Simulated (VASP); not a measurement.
The system is Ag3P2.

```xyz
5
Lattice="4.4140 0.0000 0.0000 0.0000 4.4140 0.0000 0.0000 0.0000 6.2423" Properties=species:S:1:pos:R:3 pbc="T T T"
Ag    0.0000    0.0000    0.0000
Ag    2.2070    2.2070    3.1212
Ag    0.0000    0.0000    3.1212
P     2.2070    0.0000    4.6817
P     0.0000    2.2070    1.5606
```

This cell differs from its parent crystal: atoms taken out.

- Program: VASP 6.6.1
- Task: relaxation of cell and atoms
- Functional: PBE
- Potentials or basis: VASP PAW PBE potentials, release 64 (Ag, P)
- Cutoff: 500 eV
- k mesh: 4 × 4 × 4
- Occupations: gaussian, width 0.1 eV
- Spin: no spin polarisation

At the start: pressure -7.8 GPa; volume 24.32 Å³/atom.

Task: How do energy, volume and symmetry change on relaxing?

Result: Over 6 steps the energy falls by 102.9 meV/atom and the volume is 20.72 Å³/atom (-14.8 %); space group P-4m2 (No. 115, to 0.1 Å) before and after.

The path:
| step | energy change (eV) | largest force (eV/Å) | pressure (GPa) | volume (Å³) |
| --- | --- | --- | --- | --- |
| 1 | 0.0000 | 0.4010 | -7.83 | 121.62 |
| 2 | -0.4836 | 0.4541 | 1.97 | 101.87 |
| 3 | -0.5004 | 0.2922 | -0.08 | 104.46 |
| 4 | -0.5002 | 0.2731 | -0.32 | 104.79 |
| 5 | -0.5070 | 0.1942 | -0.29 | 104.46 |
| 6 | -0.5143 | 0.0194 | -0.16 | 103.60 |

Final structure:
```
CELL_PARAMETERS angstrom
4.17312 0.00000 0.00000
0.00000 4.17312 0.00000
0.00000 0.00000 5.94922
ATOMIC_POSITIONS crystal
Ag 0.00000 0.00000 0.00000
Ag 0.50000 0.50000 0.50000
Ag 0.00000 0.00000 0.50000
P 0.50000 0.00000 0.75542
P 0.00000 0.50000 0.24458
```

Caveat: the cell differs from its parent crystal (atoms taken out).

Run time: the PBE cell relaxation behind this (5 atoms in its input) needed 2.8 min of wall time on one MPI rank of Intel Xeon (Emerald Rapids). The command was `mpirun -np 1 vasp_std > vasp.out`. The host was shared, so the time is rough.
